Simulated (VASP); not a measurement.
# BiS in VASP: single point with revPBE

Aim: the single point of BiS with revPBE.

Everything below comes from runs of VASP 6.6.1. Logs are shortened: lines on timing, memory, paths and dates and some standing lists are left out, and cuts for length are marked.

## 1. The cell of the first run

The cell holds a slab with vacuum, 4 atoms: a = 4.181 Å, b = 4.196 Å, c = 11.531 Å, α = 83.41°, β = 86.54°, γ = 89.61°.

## 2. Single point, revPBE

File INCAR:

```
SYSTEM = BiS
PREC = Accurate
ENCUT = 500
EDIFF = 1E-6
ISMEAR = -1
SIGMA = 0.1
LREAL = .False.
LASPH = .True.
NELM = 120
ALGO = Normal
ISIF = 2
LWAVE = .False.
LCHARG = .False.
GGA = RE
NBANDS = 29
GGA_COMPAT = .False.
```

File KPOINTS:

```
Automatic mesh
0
Gamma
  4 4 2
  0 0 0.5
```

File POSCAR:

```
BiS
1.0
    2.9668510000      2.9466330000     -0.0033240000
    2.9758150000     -2.9560530000     -0.1175500000
    1.1899280000     -0.2243660000    -11.4667810000
Bi S
2 2
Direct
    0.8376690000      0.7703980000      0.3728240000
    0.1844270000      0.1518220000      0.6662350000
    0.8093230000      0.7637780000      0.6010360000
    0.2196180000      0.1999510000      0.4285430000
```

Potentials or basis: VASP PAW PBE potentials, release 64 (Bi_d, S).

Run with:

```sh
> cat potpaw_PBE.64/Bi_d/POTCAR potpaw_PBE.64/S/POTCAR > POTCAR
> mpirun -np 1 vasp_std > vasp.out
```

OUTCAR:

```text
SYSTEM = BiS
   PREC = Accurate
   ENCUT = 500
   EDIFF = 1E-6
   ISMEAR = -1
   LREAL = .False.
   LASPH = .True.
   NELM = 120
   ISIF = 2
   GGA = RE

 ion  position               nearest neighbor table
   1  0.838  0.770  0.373-   4 2.58   3 2.62   4 2.90   4 3.22
   2  0.184  0.152  0.666-   3 2.48   4 2.72   3 3.04   3 3.17
   3  0.809  0.764  0.601-   2 2.48   1 2.62   2 3.04   2 3.17
   4  0.220  0.200  0.429-   1 2.58   2 2.72   1 2.90   1 3.22

  LATTYP: Found a triclinic cell.
 ALAT       =    12.7147632489
 B/A-ratio  =     0.3300206320
 C/A-ratio  =     0.3288689152
 COS(alpha) =     0.0067700036
 COS(beta)  =     0.0569175776
 COS(gamma) =     0.4340856103

  Lattice vectors:

 A1 = (  -4.1657430000,   3.1804190000,  11.5843310000)
 A2 = (  -2.9758150000,   2.9560530000,   0.1175500000)
 A3 = (  -2.9668510000,  -2.9466330000,   0.0033240000)

Analysis of symmetry for initial positions (statically):
=====================================================================
 Subroutine PRICEL returns:
 Original cell was already a primitive cell.

 Routine SETGRP: Setting up the symmetry group for a
 triclinic supercell.

 Subroutine GETGRP returns: Found  1 space group operations
 (whereof  1 operations were pure point group operations)
 out of a pool of  2 trial point group operations.

The static configuration has the point symmetry C_1 .

Analysis of symmetry for dynamics (positions and initial velocities):
=====================================================================
 Subroutine PRICEL returns:
 Original cell was already a primitive cell.

 Routine SETGRP: Setting up the symmetry group for a
 triclinic supercell.

 Subroutine GETGRP returns: Found  1 space group operations
 (whereof  1 operations were pure point group operations)
 out of a pool of  2 trial point group operations.

The dynamic configuration has the point symmetry C_1 .

 Subroutine INISYM returns: Found  1 space group operations
 (whereof  1 operations are pure point group operations),
 and found     1 'primitive' translations

----------------------------------------------------------------------------------------

                                     Primitive cell

  volume of cell :     200.6137

  direct lattice vectors                    reciprocal lattice vectors
     2.966851000  2.946633000 -0.003324000     0.168832101  0.169395894  0.014205501
     2.975815000 -2.956053000 -0.117550000     0.168428853 -0.169561050  0.020795892
     1.189928000 -0.224366000-11.466781000    -0.001775565  0.001689125 -0.087425737

  length of vectors
     4.181490397  4.196134204 11.530539244     0.239585149  0.239899348  0.087460078

  position of ions in fractional coordinates (direct lattice)
     0.837669000  0.770398000  0.372824000
     0.184427000  0.151822000  0.666235000
     0.809323000  0.763778000  0.601036000
     0.219618000  0.199951000  0.428543000

  ion indices of the primitive-cell ions
   primitive index   ion index
                 1           1
                 2           2
                 3           3
                 4           4

----------------------------------------------------------------------------------------

 KPOINTS: Automatic mesh

Automatic generation of k-mesh.
 Grid dimensions read from file:
 generate k-points for:    4    4    2

 Generating k-lattice:

  Cartesian coordinates                     Fractional coordinates (reciprocal lattice)
     0.042208025  0.042348974  0.003551375     0.250000000 -0.000000000 -0.000000000
     0.042107213 -0.042390262  0.005198973    -0.000000000  0.250000000  0.000000000
    -0.000887782  0.000844563 -0.043712868    -0.000000000  0.000000000  0.500000000

  Length of vectors
     0.059896287  0.059974837  0.043730039

  Shift w.r.t. Gamma in fractional coordinates (k-lattice)
     0.000000000  0.000000000  0.500000000

 Subroutine IBZKPT returns following result:
 ===========================================

 Found     16 irreducible k-points:

 Following reciprocal coordinates:
            Coordinates               Weight
 -0.000000  0.000000  0.250000      2.000000
  0.250000  0.000000  0.250000      2.000000
  0.500000  0.000000  0.250000      2.000000
 -0.250000  0.000000  0.250000      2.000000
  0.000000  0.250000  0.250000      2.000000
  0.250000  0.250000  0.250000      2.000000
[... 8 lines left out ...]
  0.500000 -0.250000  0.250000      2.000000
 -0.250000 -0.250000  0.250000      2.000000
   k-points           NKPTS =     16   k-points in BZ     NKDIM =     16   number of bands    NBANDS=     29
   number of dos      NEDOS =    301   number of ions     NIONS =      4
   total plane-waves  NPLWV =  80640
   dimension x,y,z NGX =    30 NGY =   32 NGZ =   84
   dimension x,y,z NGXF=    60 NGYF=   64 NGZF=  168
   ions per type =               2   2
   NGX,Y,Z   is equivalent  to a cutoff of  11.93, 12.68, 12.11 a.u.
   NGXF,Y,Z  is equivalent  to a cutoff of  23.85, 25.36, 24.22 a.u.
 SYSTEM =  BiS
   PREC   = accura    normal or accurate (medium, high low for compatibility)
   ISTART =      0    job   : 0-new  1-cont  2-samecut
   ICHARG =      2    charge: 1-file 2-atom 10-const
   ISPIN  =      1    spin polarized calculation?
   LNONCOLLINEAR =      F non collinear calculations
   LSORBIT =      F    spin-orbit coupling
   LASPH  =      T    aspherical Exc in radial PAW
   ENCUT  =  500.0 eV  36.75 Ry    6.06 a.u.   7.62  7.65 21.02*2*pi/ulx,y,z
   NELM   =    120;   NELMIN=  2; NELMDL= -5     # of ELM steps
   EDIFF  = 0.1E-05   stopping-criterion for ELM
   LREAL  =      F    real-space projection
   EDIFFG = 0.1E-04   stopping-criterion for IOM
   NSW    =      0    number of steps for IOM
   IBRION =     -1    ionic relax: 0-MD 1-quasi-New 2-CG
   NFREE  =      0    steps in history (QN), initial steepest desc. (CG)
   ISIF   =      2    stress and relaxation
   ISYM   =      2    0-nonsym 1-usesym 2-fastsym
   POTIM  = 0.5000    time-step for ionic-motion
   TEBEG  =    0.0;   TEEND  =   0.0 temperature during run
   PSTRESS=    0.0 pullay stress
   NELECT =      42.0000    total number of electrons
   NUPDOWN=      -1.0000    fix difference up-down
   EMIN   =  10.00;   EMAX   =-10.00  energy-range for DOS
   EFERMI =   0.00;   METHOD = LEGACY
   ISMEAR =    -1;   SIGMA  =   0.10  broadening in eV -4-tet -1-fermi 0-gaus
   EFERMI_NEDOS =   21; number of points for ismear=-14 and -15
   IALGO  =     38    algorithm
   IMIX   =      4    mixing-type and parameters
     AMIX     =   0.40;   BMIX     =  1.00
     AMIX_MAG =   1.60;   BMIX_MAG =  1.00
  volume/ion in A,a.u.               =      50.15       338.45
  Fermi-wavevector in a.u.,A,eV,Ry     =   0.972085  1.836975 12.856823  0.944950
  Thomas-Fermi vector in A             =   2.102355
   LORBIT       =      0    0 simple, 1 ext, 2 COOP (PROOUT), +10 PAW based schemes
   GGA     = RE    functional components
   LHFCALC =     F    Hartree Fock is set to
   AEXX    =    0.0000 exact exchange contribution
   IVDW    =     0    specifies the selected vdW correction
   LEPSILON=     F    determine dielectric tensor
   LRPA    =     F    only Hartree local field effects (RPA)
 non-spin polarized calculation
  energy-cutoff  :      500.00
  volume of cell :      200.61
 maximum number of plane-waves:      5107
   NGX = 15   NGY = 15   NGZ = 41

 number of electron      41.9999995 magnetization

 Free energy of the ion-electron system (eV)
  ---------------------------------------------------
  ext. energy  EPLUGINS =         0.00000000
  ---------------------------------------------------
  free energy    TOTEN  =       -14.16182369 eV

  energy without entropy =      -14.06688632  energy(sigma->0) =      -14.11435500

 E-fermi :   2.0311     XC(G=0):  -6.0366

 val. band max:        1.9862791953   @ k =   0.2500   0.0000   0.2500
 cond. band min:       2.0622188948   @ k =   0.5000   0.0000   0.2500
 fundamental gap:      0.0759396995
 Fermi energy:         2.0311395160

 k-point     1 :      -0.0000    0.0000    0.2500
  band No.  band energies     occupation
      1     -21.6127      2.00000
      2     -21.6068      2.00000
      3     -21.5777      2.00000
      4     -21.5664      2.00000
      5     -21.5465      2.00000
      6     -21.5355      2.00000
[... 21 lines left out ...]
     28       6.9750      0.00000
     29       7.2632      0.00000

 k-point     2 :       0.2500    0.0000    0.2500
  band No.  band energies     occupation
      1     -21.6153      2.00000
      2     -21.6051      2.00000
      3     -21.5787      2.00000
      4     -21.5660      2.00000
      5     -21.5441      2.00000
      6     -21.5320      2.00000
[... 21 lines left out ...]
     28       7.1458      0.00000
     29       7.6084      0.00000

 k-point     3 :       0.5000    0.0000    0.2500
  band No.  band energies     occupation
      1     -21.6186      2.00000
      2     -21.6035      2.00000
      3     -21.5820      2.00000
      4     -21.5642      2.00000
      5     -21.5425      2.00000
      6     -21.5271      2.00000
[... 21 lines left out ...]
     28       6.6682      0.00000
     29       7.5383      0.00000

 k-point     4 :      -0.2500    0.0000    0.2500
  band No.  band energies     occupation
      1     -21.6153      2.00000
      2     -21.6051      2.00000
      3     -21.5787      2.00000
      4     -21.5660      2.00000
      5     -21.5441      2.00000
      6     -21.5320      2.00000
[... 341 lines left out ...]
     28       7.2976      0.00000
     29       7.4287      0.00000

 k-point    15 :       0.5000   -0.2500    0.2500
  band No.  band energies     occupation
      1     -21.6273      2.00000
      2     -21.5961      2.00000
      3     -21.5877      2.00000
      4     -21.5630      2.00000
      5     -21.5373      2.00000
      6     -21.5249      2.00000
[... 21 lines left out ...]
     28       7.1991      0.00000
     29       8.0122      0.00000

 k-point    16 :      -0.2500   -0.2500    0.2500
  band No.  band energies     occupation
      1     -21.6234      2.00000
      2     -21.5962      2.00000
      3     -21.5843      2.00000
      4     -21.5644      2.00000
      5     -21.5392      2.00000
      6     -21.5302      2.00000
[... 21 lines left out ...]
     28       7.2141      0.00000
     29       7.5758      0.00000

------------------------ aborting loop because EDIFF is reached ----------------------------------------

  FORCE on cell =-STRESS in cart. coord.  units (eV):
  Direction    XX          YY          ZZ          XY          YZ          ZX
  --------------------------------------------------------------------------------------
  -------------------------------------------------------------------------------------
  Total        5.2019792     -0.7771764      4.1202356     -0.2576460     -0.0098067      0.6040709
  in kB       41.5449779     -6.2068257     32.9057633     -2.0576586     -0.0783196      4.8243391
  external PRESSURE =      22.7479718 kB  Pullay stress =       0.0000000 kB

 VOLUME and BASIS-vectors are now :
 -----------------------------------------------------------------------------
  energy-cutoff  :      500.00
  volume of cell :      200.61
      direct lattice vectors                 reciprocal lattice vectors
     2.966851000  2.946633000 -0.003324000     0.168832101  0.169395894  0.014205501
     2.975815000 -2.956053000 -0.117550000     0.168428853 -0.169561050  0.020795892
     1.189928000 -0.224366000-11.466781000    -0.001775565  0.001689125 -0.087425737

 POSITION                                       TOTAL-FORCE (eV/Angst)
 -----------------------------------------------------------------------------------
      5.22143      0.10732     -4.36844        -0.404050      0.006636      0.565810
      1.79173     -0.05484     -7.65803         1.172839     -0.060085     -0.257643
      5.38919     -0.00784     -6.98442        -2.110295      0.086421     -1.584900
      1.75653     -0.04008     -4.93824         1.341506     -0.032972      1.276733
 -----------------------------------------------------------------------------------
    total drift:                                0.000226      0.000188      0.001032

  FREE ENERGIE OF THE ION-ELECTRON SYSTEM (eV)
  ---------------------------------------------------
  free  energy   TOTEN  =       -14.1618236894 eV

  energy  without entropy=      -14.0668863174  energy(sigma->0) =      -14.11435500
```

Wall time 2.4 min (1 thread of Intel Xeon 8259CL, shared host); peak memory 0.29 GiB.

Results:

| Property | Result |
| --- | --- |
| Free energy | -14.1618 eV |
| Largest force | 2.641 eV/Å |
| Band gap on the k mesh | zero (bands 21 and 22 overlap by 0.75 eV) |

Forces on the atoms (eV/Å):
```
Bi  -0.404  0.007  0.566
Bi   1.173 -0.060 -0.258
S   -2.110  0.086 -1.585
S    1.342 -0.033  1.277
```

Caveat: the k points lie up to 0.38 Å⁻¹ apart, too coarse for converged energies and pressures of a metal; the PAW data sets were made with another functional, which shifts forces and pressure a little; spin-orbit coupling is left out, which moves the levels of the heavy elements.
